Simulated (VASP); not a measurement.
Runs of VASP 6.6.1 on Cr. It takes space group Im-3m (No. 229, cubic). The conventional cell has a = 2.830 Å, b = 2.830 Å, c = 2.830 Å, α = 90.00°, β = 90.00°, γ = 90.00°. Within 3.2 Å of Cr (site symmetry m-3m) lie 14 Cr at 2.45 to 2.83 Å. 

| k mesh | cutoff (eV) | smearing | gap on the mesh (eV) | pressure (GPa) |
| --- | --- | --- | --- | --- |
| 15 × 15 × 15 | 550 | methfessel-paxton 1 eV | none | -1.7 |
| 16 × 16 × 16 | 550 | fermi-dirac 0.1 eV | none | 0.5 |
| 15 × 15 × 15 | 550 | fermi-dirac 0.6 eV | none | 13.0 |
| 15 × 15 × 15 | 550 | methfessel-paxton 0.6 eV | none | (b) |
| 15 × 15 × 15 | 520 | gaussian 0.2 eV | none | 0.6 |
| 15 × 15 × 15 | 550 | methfessel-paxton 0.01 eV | none | (a) |
| 15 × 15 × 15 | 550 | methfessel-paxton 0.3 eV | none | 0.5 |
| 15 × 15 × 15 | 520 | gaussian 0.1 eV | none | 0.6 |
| 15 × 15 × 15 | 550 | methfessel-paxton 0.2 eV | none | 0.6 |
| 8 × 8 × 8 | 550 | fermi-dirac 0.1 eV | none | 1.1 |
| 15 × 15 × 15 | 550 | fermi-dirac 1 eV | none | 35.2 |

Alike in all rows: task single point; level r2SCAN; potentials or basis VASP PAW PBE potentials, release 64 (Cr_pv); no spin polarisation; cell as given.

Task: Estimate the missing entries.

Result: (a) 0.4; (b) 0.2.

Caveats: some runs use coarse meshes; the PAW data sets were made with another functional, which shifts forces and pressure a little; the run has no spin polarisation.

A gap of «none» marks levels without a gap at the run's occupations.

Timing: 11 timed runs behind this (r2SCAN single point) took 25 to 50 s of wall time each (median 31 s), on one MPI rank of AMD EPYC 7R13 or Intel Xeon 6975P-C (Granite Rapids). Launch command: `mpirun -np 1 vasp_std > vasp.out`. The hosts were shared, so the times are rough.
